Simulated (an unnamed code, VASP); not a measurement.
## CsPbBr3 in VASP and in the unnamed code

Contents of INCAR:

```
PREC = Accurate ; ENCUT = 500
EDIFF = 1E-7 ; ISMEAR = 0
SIGMA = 0.02 ; LREAL = F
LASPH = T ; NELM = 120
ALGO = Normal ; ISIF = 3
LWAVE = F ; LCHARG = F
GGA = PS ; IBRION = 2
NSW = 100 ; EDIFFG = -0.005
GGA_COMPAT = F ; NELMIN = 4
```

KPOINTS

```
Automatic mesh
0
Gamma
  4 4 4
```

The input POSCAR:

```
CsPbBr3
1.0
    5.9486308200      0.0000000000      0.0000000000
    0.0000000000      5.9486308200      0.0000000000
    0.0000000000      0.0000000000      5.9486308200
Cs Pb Br
1 1 3
Direct
    0.0000000000      0.0000000000      0.0000000000
    0.5000000000      0.5000000000      0.5000000000
    0.5000000000      0.5000000000      0.0000000000
    0.5000000000      0.0000000000      0.5000000000
    0.0000000000      0.5000000000      0.5000000000
```

Input for the unnamed code:

```yaml
crystal:
  lattice:
    - [5.94863082, 0.0, 0.0]
    - [0.0, 5.94863082, 0.0]
    - [0.0, 0.0, 5.94863082]
  atoms:
    - { symbol: Cs, position: [0.0, 0.0, 0.0] }
    - { symbol: Pb, position: [0.5, 0.5, 0.5] }
    - { symbol: Br, position: [0.5, 0.5, 0.0] }
    - { symbol: Br, position: [0.5, 0.0, 0.5] }
    - { symbol: Br, position: [0.0, 0.5, 0.5] }
basis:
  ecutwfc: 420
kpoints:
  mp_grid: { grid: [4, 4, 4] }
hamiltonian:
  xc: pbesol
scf:
  occupations: { method: gaussian, width: 0.02 }
output:
  forces: true
  stress: true
  eigenvalues: true
relax:
  adjacent_minimum: "off"
  f_tol: 0.005
  max_steps: 80
  cell: { stress_tol: 0.05 }
```

Alike in both runs: task relaxation of cell and atoms; functional PBEsol; k mesh 4 × 4 × 4; occupations gaussian, width 0.02 eV; no spin polarisation.

|  | VASP | unnamed code |
| --- | --- | --- |
| version | VASP 6.6.1 | unnamed code |
| potentials or method | VASP PAW PBE potentials, release 64 (Cs_sv, Pb_d, Br) | scalar-relativistic, plane waves, PAW |
| plane-wave cutoff (eV) | 500 | 420 |
| valence electrons in the cell | 44 | 44 |

VASP gave:

```
gap on the k mesh at the Fermi level, each at its own relaxed structure (eV)  : 1.44
relaxed volume (Å³/atom)                                                      : 40.69
relaxed length of the cell vector where the two differ most in proportion (Å) : 5.881
```

Which values does the unnamed code return?

gap on the k mesh at the Fermi level, each at its own relaxed structure (eV): 1.44; relaxed volume (Å³/atom): 40.65; relaxed length of the cell vector where the two differ most in proportion (Å): 5.880.

VASP's potentials were made for PBE, not for PBEsol.

Spin-orbit coupling is off throughout.

Cost of the runs:

|  | VASP | unnamed code |
| --- | --- | --- |
| wall time | not given | 2.5 s |
| run on | 1 core | 8 threads |
| processor | Intel Xeon 8259CL | Arm Neoverse V2 |
| launch command | `mpirun -np 1 vasp_std > vasp.out` | `dft run input.yaml --threads 8 --pin off --max-ram 16384MiB --backend cpu --events-out ev --progress --plain --runs-dir out` |

Each time is that of a single run on a host shared with other jobs, which can slow it. The unnamed code's time covers its whole relaxation, of 4 steps. The unnamed code was a development build. These times show the scale of the cost.
